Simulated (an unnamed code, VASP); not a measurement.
## Two plane-wave programs on Zn3H

Contents of INCAR:

```
  PREC = Accurate
  ENCUT = 520
  EDIFF = 1E-6
  ISMEAR = 0
  SIGMA = 0.1
  LREAL = False
  LASPH = True
  NELM = 60
  ALGO = Normal
  ISIF = 2
  LWAVE = False
  LCHARG = True
  GGA = PE
  LELF = True
  LVHAR = True
  NBANDS = 26
```

Contents of KPOINTS:

```
Automatic mesh
0
Gamma
  6 6 6
```

Contents of POSCAR:

```
Zn3H
1.0
    0.0000000000      2.9276351700      2.9276351700
    2.9276351700      0.0000000000      2.9276351700
    2.9276351700      2.9276351700      0.0000000000
Zn H
3 1
Direct
    0.5000000000      0.5000000000      0.5000000000
    0.2500000000      0.2500000000      0.2500000000
    0.7500000000      0.7500000000      0.7500000000
    0.0000000000      0.0000000000      0.0000000000
```

Input for the unnamed code:

```yaml
crystal:
  lattice:
    - [0.0, 2.92763517, 2.92763517]
    - [2.92763517, 0.0, 2.92763517]
    - [2.92763517, 2.92763517, 0.0]
  atoms:
    - { symbol: Zn, position: [0.5, 0.5, 0.5] }
    - { symbol: Zn, position: [0.25, 0.25, 0.25] }
    - { symbol: Zn, position: [0.75, 0.75, 0.75] }
    - { symbol: H, position: [0.0, 0.0, 0.0] }
basis:
  ecutwfc: 420
kpoints:
  mp_grid: { grid: [6, 6, 6] }
hamiltonian:
  xc: pbe
scf:
  occupations: { method: gaussian, width: 0.1 }
  lower_state_search: "off"
output:
  forces: true
  stress: true
  eigenvalues: true
```

Change from the starting cell: species swapped into the AlFe3 type (Fm-3m, No. 225).

Alike in both runs: task single point; functional PBE; k mesh 6 × 6 × 6; occupations gaussian, width 0.1 eV; no spin polarisation.

|  | VASP | unnamed code |
| --- | --- | --- |
| version | VASP 6.6.1 | unnamed code |
| potentials or method | VASP PAW PBE potentials, release 64 (Zn, H) | scalar-relativistic, plane waves, PAW |
| plane-wave cutoff (eV) | 520 | 420 |
| valence electrons in the cell | 37 | 37 |

The unnamed code gave:

```
gap on the k mesh at the Fermi level (eV) : none
pressure (GPa)                            : 4.7
```

Q: Which values does VASP return?

A: gap on the k mesh at the Fermi level (eV): none; pressure (GPa): 4.9.

A gap of «none» marks a metal or a gap that the smearing closes.

Run times:

|  | unnamed code | VASP |
| --- | --- | --- |
| wall time | 0.96 s | not given |
| run on | 1 thread | 1 core |
| processor | Intel Xeon Platinum 8375C (Ice Lake) | Intel Xeon 8259CL |
| launch command | `dft run input.yaml --threads 1 --pin off --max-ram 2048MiB --backend cpu --events-out ev --progress --plain --runs-dir out` | `mpirun -np 1 vasp_std > vasp.out` |

Each time is that of a single run on a shared host, so it is rough. A run may also have computed things that aren't shown. The unnamed code was a development build.
